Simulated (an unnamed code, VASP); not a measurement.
# ScTeI4 in VASP and in the unnamed code

Contents of INCAR:

```
PREC = Accurate
ENCUT = 520
EDIFF = 1E-6
ISMEAR = 0
SIGMA = 0.1
LREAL = F
LASPH = T
NELM = 80
ALGO = Normal
ISIF = 2
LWAVE = F
LCHARG = F
GGA = PE
NBANDS = 32
```

KPOINTS

```
Automatic mesh
0
Gamma
  3 3 4
```

POSCAR

```
ScTeI4
1.0
    6.6506445400      0.0000000000      0.0000000000
   -3.3253222700      5.7596271200      0.0000000000
    0.0000000000      0.0000000000      6.3370038700
Sc Te I
1 1 4
Direct
    0.3333333300      0.6666666700      0.0000000000
    0.3333333300      0.6666666700      0.5000000000
    0.6666666700      0.3333333300      0.5000000000
    0.5194118400      0.4805881600      0.0000000000
    0.5194118400      0.0388236900      0.0000000000
    0.9611763100      0.4805881600      0.0000000000
```

Input for the unnamed code:

```yaml
crystal:
  lattice:
    - [6.65064454, 0.0, 0.0]
    - [-3.32532227, 5.75962712, 0.0]
    - [0.0, 0.0, 6.33700387]
  atoms:
    - { symbol: Sc, position: [0.33333333, 0.66666667, 0.0] }
    - { symbol: Te, position: [0.33333333, 0.66666667, 0.5] }
    - { symbol: I, position: [0.66666667, 0.33333333, 0.5] }
    - { symbol: I, position: [0.51941184, 0.48058816, 0.0] }
    - { symbol: I, position: [0.51941184, 0.03882369, 0.0] }
    - { symbol: I, position: [0.96117631, 0.48058816, 0.0] }
basis:
  ecutwfc: 420
kpoints:
  mp_grid: { grid: [3, 3, 4] }
hamiltonian:
  xc: pbe
scf:
  occupations: { method: gaussian, width: 0.1 }
  lower_state_search: "off"
output:
  forces: true
  stress: true
  eigenvalues: true
```

Alike in both runs: task single point; functional PBE; k mesh 3 × 3 × 4; occupations gaussian, width 0.1 eV; no spin polarisation.

|  | VASP | unnamed code |
| --- | --- | --- |
| version | VASP 6.6.1 | unnamed code |
| potentials or method | VASP PAW PBE potentials, release 64 (Sc_sv, Te, I) | scalar-relativistic, plane waves, PAW |
| plane-wave cutoff (eV) | 520 | 420 |
| valence electrons in the cell | 45 | 95 |

|  | VASP | unnamed code | unnamed code less VASP |
| --- | --- | --- | --- |
| gap on the k mesh at the Fermi level (eV) | none | none | - |
| pressure (GPa) | 20.7 | 20.8 | +0.07 |
| traceless stress, the component that is largest in VASP (GPa) | -19.55 | -19.61 | -0.057 |
| rms of the force components (eV/Å) | 3.109 | 3.101 | -0.0077 |

Atom by atom the forces differ by 0.008 eV/Å (rms over components). A gap of «none» marks a metal or a gap that the smearing closes. The functional is the same, so the differences come from potentials, cutoffs and numerics. VASP's potentials hold 45 valence electrons a cell and the unnamed code's 95, so a difference there can come from the potentials and not from the codes.

The k mesh is coarse, so the values compare programs but aren't converged. Neither program's run includes spin-orbit coupling.

Cost of the runs:

|  | VASP | unnamed code |
| --- | --- | --- |
| wall time | not given | 5.3 s |
| run on | 1 core | 1 thread |
| processor | AMD EPYC 7R43 (Zen 3) | AMD EPYC 9R45 (Zen 5) |
| launch command | `mpirun -np 1 vasp_std > vasp.out` | `dft run input.yaml --threads 1 --pin off --max-ram 2560MiB --backend cpu --events-out ev --progress --plain --runs-dir out` |

Each time is that of a single run on a host shared with other jobs, which can slow it. A time includes anything else that the run computed. The unnamed code was a development build.
